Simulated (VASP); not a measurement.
Set up this calculation in VASP 6.6.1, as the native input.

- Task: single point
- Functional: r2SCAN
- Dispersion: D3(BJ)
- Potentials or basis: VASP PAW PBE potentials, release 64 (B, As)
- Cutoff: 550 eV
- k mesh: 8 × 8 × 8
- Occupations: gaussian, width 0.05 eV
- Spin: no spin polarisation
- Dipole correction: no
- Further INCAR settings: ALGO = Normal; EDIFF = 1e-06; NBANDS = 11

The system is BAs.

```
B As
1.0
     0.00000    2.41605    2.41605
     2.41605    0.00000    2.41605
     2.41605    2.41605    0.00000
B As
1 1
Direct
  0.00000 0.00000 0.00000
  0.75000 0.75000 0.75000
```

One way to write it, as run:

POSCAR

```
BAs
1.0
    0.0000000000      2.4160481461      2.4160481461
    2.4160481461      0.0000000000      2.4160481461
    2.4160481461      2.4160481461      0.0000000000
B As
1 1
Direct
    0.0000000000      0.0000000000      0.0000000000
    0.7500000000      0.7500000000      0.7500000000
```

INCAR.step1

```
ALGO = Normal ; EDIFF = 1E-5
ENCUT = 550 ; GGA = PE
GGA_COMPAT = False ; ISMEAR = 0
LASPH = True ; LCHARG = False
LREAL = False ; LWAVE = True
NBANDS = 11 ; NELM = 120
PREC = Accurate ; SIGMA = 0.05
```

INCAR.step2

```
ALGO = Normal ; EDIFF = 1E-6
ENCUT = 550 ; GGA_COMPAT = False
ISIF = 2 ; ISMEAR = 0
ISTART = 1 ; IVDW = 12
LASPH = True ; LCHARG = False
LMIXTAU = True ; LREAL = False
LWAVE = False ; METAGGA = R2SCAN
NBANDS = 11 ; NELM = 120
PREC = Accurate ; SIGMA = 0.05
VDW_A1 = 0.49484001 ; VDW_A2 = 5.73083694
VDW_S6 = 1.0 ; VDW_S8 = 0.78981345
```

KPOINTS

```
k-points
0
Gamma
  8 8 8
```

Potentials or basis: VASP PAW PBE potentials, release 64 (B, As).

Run with:

```console
$ cat potpaw_PBE.64/B/POTCAR potpaw_PBE.64/As/POTCAR > POTCAR
$ cp INCAR.step1 INCAR
$ mpirun -np 1 vasp_std > vasp.out
$ cp INCAR.step2 INCAR
$ mpirun -np 1 vasp_std > vasp.out
```

Results of the run:

```json
{"Pressure": "-5.5 GPa", "Band gap on the k mesh": "1.42 eV (least direct gap 3.41 eV)", "Dispersion energy per atom": "-0.149 eV"}
```

Caveat: three body term missing; the cell stands under tension; the PAW data sets were made with another functional, which shifts forces and pressure a little.

It took 48 s on 1 thread of Intel(R) Xeon(R) Processor (Emerald Rapids) (shared host), peak memory 0.18 GiB.
